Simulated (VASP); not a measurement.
# Ti (Fmmm) in VASP: single point with PBEsol

Aim: the single point of Ti with PBEsol.

All numbers are computed with VASP 6.6.1; they aren't measurements. Logs are shortened: lines on timing, memory, paths and dates and some standing lists are left out, and cuts for length are marked.

### 1 The cell of the first run

The structure is orthorhombic, space group Fmmm (No. 69). Conventional cell: a = 3.210 Å, b = 4.207 Å, c = 4.872 Å, α = 90.00°, β = 90.00°, γ = 90.00°. Ti (site symmetry mmm) has 14 Ti at 2.65 to 3.22 Å within 3.5 Å.

### 2 Single point, PBEsol

INCAR

```
PREC     = Accurate       # precision mode
ENCUT    = 500            # plane-wave cutoff, eV
EDIFF    = 1E-6           # SCF threshold, eV
ISMEAR   = 0              # smearing method
SIGMA    = 0.15           # smearing width, eV
LREAL    = False          # projectors in reciprocal space
LASPH    = True           # aspherical terms in the spheres
NELM     = 120            # most SCF steps
ALGO     = Normal         # electronic algorithm
ISIF     = 2              # what is computed and relaxed
LWAVE    = False          # write WAVECAR
LCHARG   = False          # write CHGCAR
GGA      = PS             # functional
NBANDS   = 12             # bands
GGA_COMPAT= False
```

KPOINTS

```
Automatic mesh
0
Gamma
  20 20 20
```

POSCAR

```
Ti
1.0
   -1.7226735327      1.7226735327      1.6049504194
    1.7226735327     -1.7226735327      1.6049504194
    1.4872273061      1.4872273061     -1.6049504194
Ti
1
Direct
    0.0000000000      0.0000000000      0.0000000000
```

Potentials or basis: VASP PAW PBE potentials, release 64 (Ti_sv).

Command:

```
cat potpaw_PBE.64/Ti_sv/POTCAR > POTCAR
mpirun -np 1 vasp_std > vasp.out
```

OUTCAR:

```text
PREC = Accurate
   ENCUT = 500
   EDIFF = 1E-6
   ISMEAR = 0
   LREAL = False
   LASPH = True
   NELM = 120
   ISIF = 2
   GGA = PS

 ion  position               nearest neighbor table
   1  0.000  0.000  0.000-

  LATTYP: Found a face centered orthorhombic cell.
 ALAT       =     3.2099008388
 B/A-ratio  =     1.3104809975
 C/A-ratio  =     1.5179461272

  Lattice vectors:

 A1 = (  -0.2354462266,   3.2099008388,   0.0000000000)
 A2 = (  -1.7226735327,   1.7226735327,   1.6049504194)
 A3 = (   1.4872273061,   1.4872273061,   1.6049504194)

Analysis of symmetry for initial positions (statically):
=====================================================================
 Subroutine PRICEL returns:
 Original cell was already a primitive cell.

 Routine SETGRP: Setting up the symmetry group for a
 face centered orthorhombic supercell.

 Subroutine GETGRP returns: Found  8 space group operations
 (whereof  8 operations were pure point group operations)
 out of a pool of  8 trial point group operations.

The static configuration has the point symmetry D_2h.

Analysis of symmetry for dynamics (positions and initial velocities):
=====================================================================
 Subroutine PRICEL returns:
 Original cell was already a primitive cell.

 Routine SETGRP: Setting up the symmetry group for a
 face centered orthorhombic supercell.

 Subroutine GETGRP returns: Found  8 space group operations
 (whereof  8 operations were pure point group operations)
 out of a pool of  8 trial point group operations.

The dynamic configuration has the point symmetry D_2h.

 Subroutine INISYM returns: Found  8 space group operations
 (whereof  8 operations are pure point group operations),
 and found     1 'primitive' translations

----------------------------------------------------------------------------------------

                                     Primitive cell

  volume of cell :      16.4476

  direct lattice vectors                    reciprocal lattice vectors
    -1.722673533  1.722673533  1.604950419     0.022974783  0.313221304  0.311536104
     1.722673533 -1.722673533  1.604950419     0.313221304  0.022974783  0.311536104
     1.487227306  1.487227306 -1.604950419     0.336196086  0.336196086  0.000000000

  length of vectors
     2.917374513  2.917374513  2.645667396     0.442368816  0.442368816  0.475453065
[... 85 lines left out ...]
   ISIF   =      2    stress and relaxation
   ISYM   =      2    0-nonsym 1-usesym 2-fastsym
   POTIM  = 0.5000    time-step for ionic-motion
   TEBEG  =    0.0;   TEEND  =   0.0 temperature during run
   PSTRESS=    0.0 pullay stress
   NELECT =      12.0000    total number of electrons
   NUPDOWN=      -1.0000    fix difference up-down
   EMIN   =  10.00;   EMAX   =-10.00  energy-range for DOS
   EFERMI =   0.00;   METHOD = LEGACY
   ISMEAR =     0;   SIGMA  =   0.15  broadening in eV -4-tet -1-fermi 0-gaus
   EFERMI_NEDOS =   21; number of points for ismear=-14 and -15
   IALGO  =     38    algorithm
   IMIX   =      4    mixing-type and parameters
     AMIX     =   0.40;   BMIX     =  1.00
     AMIX_MAG =   1.60;   BMIX_MAG =  1.00
  volume/ion in A,a.u.               =      16.45       110.99
  Fermi-wavevector in a.u.,A,eV,Ry     =   1.473787  2.785053 29.552492  2.172047
  Thomas-Fermi vector in A             =   2.588637
   LORBIT       =      0    0 simple, 1 ext, 2 COOP (PROOUT), +10 PAW based schemes
   GGA     = PS    functional components
   LHFCALC =     F    Hartree Fock is set to
   AEXX    =    0.0000 exact exchange contribution
   IVDW    =     0    specifies the selected vdW correction
   LEPSILON=     F    determine dielectric tensor
   LRPA    =     F    only Hartree local field effects (RPA)
 non-spin polarized calculation
 Gauss-broadening in eV      SIGMA  =   0.15
  energy-cutoff  :      500.00
  volume of cell :       16.45
 maximum number of plane-waves:       432
 NGX is ok and might be reduce to    24

 number of electron      12.0000002 magnetization

 Free energy of the ion-electron system (eV)
  ---------------------------------------------------
  ext. energy  EPLUGINS =         0.00000000
  ---------------------------------------------------
  free energy    TOTEN  =        -8.21011197 eV

  energy without entropy =       -8.18664710  energy(sigma->0) =       -8.19837954

 E-fermi :   8.5111     XC(G=0): -11.8830

 val. band max:        8.5094738637   @ k =   0.1000   0.0000   0.3000
 cond. band min:       8.5113463822   @ k =  -0.3000  -0.0000   0.0500
 fundamental gap:      0.0018725185
 Fermi energy:         8.5110915674

 k-point     1 :       0.0000    0.0000    0.0000
  band No.  band energies     occupation
      1     -47.6687      2.00000
      2     -23.6431      2.00000
      3     -23.5123      2.00000
      4     -23.4097      2.00000
      5       2.4873      2.00000
      6       8.7695      0.01485
      7       9.2329      0.00000
      8      10.3201      0.00000
      9      11.5366      0.00000
     10      11.8177      0.00000
     11      24.7218      0.00000
     12      26.5026      0.00000
[... 331 lines left out ...]
 k-point    24 :      -0.3500    0.0500    0.0000
  band No.  band energies     occupation
      1     -47.5406      2.00000
      2     -24.1365      2.00000
      3     -23.7626      2.00000
      4     -23.4741      2.00000
      5       5.3340      2.00000
      6       8.3010      1.95236
      7       8.8942      0.00030
      8      11.3971      0.00000
      9      11.6259      0.00000
     10      12.0252      0.00000
     11      21.0120      0.00000
     12      22.7822      0.00000

 [... further k-points ...]

------------------------ aborting loop because EDIFF is reached ----------------------------------------

  FORCE on cell =-STRESS in cart. coord.  units (eV):
  Direction    XX          YY          ZZ          XY          YZ          ZX
  --------------------------------------------------------------------------------------
  -------------------------------------------------------------------------------------
  Total       -0.0420638     -0.0420638      0.1099425      0.4564884      0.0000000      0.0000000
  in kB       -4.0974825     -4.0974825     10.7096205     44.4670605      0.0000000      0.0000000
  external PRESSURE =       0.8382185 kB  Pullay stress =       0.0000000 kB

 VOLUME and BASIS-vectors are now :
 -----------------------------------------------------------------------------
  energy-cutoff  :      500.00
  volume of cell :       16.45
      direct lattice vectors                 reciprocal lattice vectors
    -1.722673533  1.722673533  1.604950419     0.022974783  0.313221304  0.311536104
     1.722673533 -1.722673533  1.604950419     0.313221304  0.022974783  0.311536104
     1.487227306  1.487227306 -1.604950419     0.336196086  0.336196086  0.000000000

 POSITION                                       TOTAL-FORCE (eV/Angst)
 -----------------------------------------------------------------------------------
      0.00000      0.00000      0.00000        -0.000000      0.000000     -0.000000
 -----------------------------------------------------------------------------------
    total drift:                                0.000000      0.000000     -0.000000

  FREE ENERGIE OF THE ION-ELECTRON SYSTEM (eV)
  ---------------------------------------------------
  free  energy   TOTEN  =        -8.2101119749 eV

  energy  without entropy=       -8.1866470991  energy(sigma->0) =       -8.19837954
```

stdout:

```text
POSCAR found type information on POSCAR Ti
 POSCAR found :  1 types and       1 ions
 scaLAPACK will be used
 -----------------------------------------------------------------------------
|                                                                             |
|                                                                             |
|     You enforced a specific xc type in the INCAR file but a different       |
|     I HOPE YOU KNOW WHAT YOU ARE DOING!                                     |
|                                                                             |
 -----------------------------------------------------------------------------

 LDA part: xc-table for (Slater+PW92), standard interpolation
 POSCAR, INCAR and KPOINTS ok, starting setup
 FFT: planning ... GRIDC
 FFT: planning ... GRID_SOFT
 FFT: planning ... GRID
 WAVECAR not read
 entering main loop
```

Run time: 2.3 min. Hardware: 1 thread of Intel Xeon 8481C, shared host; peak memory 0.31 GiB.

What came out:

* Free energy: -8.2101 eV
* Pressure: 0.1 GPa
* Band gap on the k mesh: zero (bands 6 and 7 overlap by 1.70 eV)

Levels at points of the mesh, in eV from the Fermi level:
| k point | band 2 | band 3 | band 4 | band 5 | band 6 | band 7 | band 8 | band 9 | band 10 | band 11 |
| --- | --- | --- | --- | --- | --- | --- | --- | --- | --- | --- |
| (0.00, 0.00, 0.00) | -32.15 | -32.02 | -31.92 | -6.02 | 0.26 | 0.72 | 1.81 | 3.03 | 3.31 | 16.21 |
| (0.50, 0.00, 0.00) | -32.93 | -32.30 | -31.98 | -2.54 | -0.51 | 1.40 | 3.02 | 3.32 | 4.51 | 9.50 |
| (0.50, 0.50, 0.00) | -32.77 | -32.16 | -31.95 | -2.67 | -0.75 | 0.36 | 3.48 | 3.80 | 4.29 | 8.23 |
| (0.00, 0.00, 0.50) | -32.98 | -32.47 | -32.11 | -2.59 | -0.26 | 2.59 | 2.65 | 2.71 | 5.11 | 10.67 |
| (0.50, 0.50, 0.50) | -32.80 | -32.65 | -32.42 | -2.38 | -2.16 | 3.54 | 4.15 | 4.94 | 8.67 | 8.81 |

Caveat: the PAW data sets were made with another functional, which shifts forces and pressure a little.
